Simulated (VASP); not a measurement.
## BSbH2: single point with PBE+D3(BJ)

System: BSbH2, a slab with vacuum.

```xyz
4
Lattice="3.7316 0.0000 0.0000 -1.8658 3.2317 0.0000 0.0000 0.0000 32.0000" Properties=species:S:1:pos:R:3 pbc="T T T"
B     0.0000    2.1545   16.3076
Sb    1.8658    1.0772   15.6718
H     0.0000    2.1545   17.5146
H     1.8658    1.0772   13.9560
```

```
Program                : VASP 6.6.1
Task                   : single point
Functional             : PBE
Dispersion             : D3(BJ)
Potentials or basis    : VASP PAW PBE potentials, release 64 (B, Sb_d_GW, H)
Cutoff                 : 420 eV
k mesh                 : 9 × 9 × 1
Occupations            : gaussian, width 0.02 eV
Spin                   : no spin polarisation
Dipole correction      : yes
Further INCAR settings : ALGO = Normal; EDIFF = 1e-06; NBANDS = 18; NELMDL = -8
```

The largest force is 0.019 eV/Å. The band gap on the k mesh is 2.69 eV and the dispersion energy per atom is -0.097 eV.

Forces on the atoms (eV/Å):
```
B    0.000  0.000 -0.013
Sb   0.000  0.000  0.003
H    0.000  0.000  0.019
H    0.000  0.000 -0.009
```

Levels at points of the mesh, in eV from the valence-band top:
```tsv
k point	band 7	band 8	band 9	band 10	band 11	band 12	band 13	band 14
(0.00, 0.00, 0.00)	-6.36	-2.51	0.00	0.00	2.69	3.73	4.42	4.73
```

Run time: 4 min on 1 thread of Intel(R) Xeon(R) Platinum 8259CL CPU @ 2.50GHz (Skylake/Cascade Lake) (shared host), peak memory 0.48 GiB.

Caveat: spin-orbit coupling is left out, which moves the levels of the heavy elements.
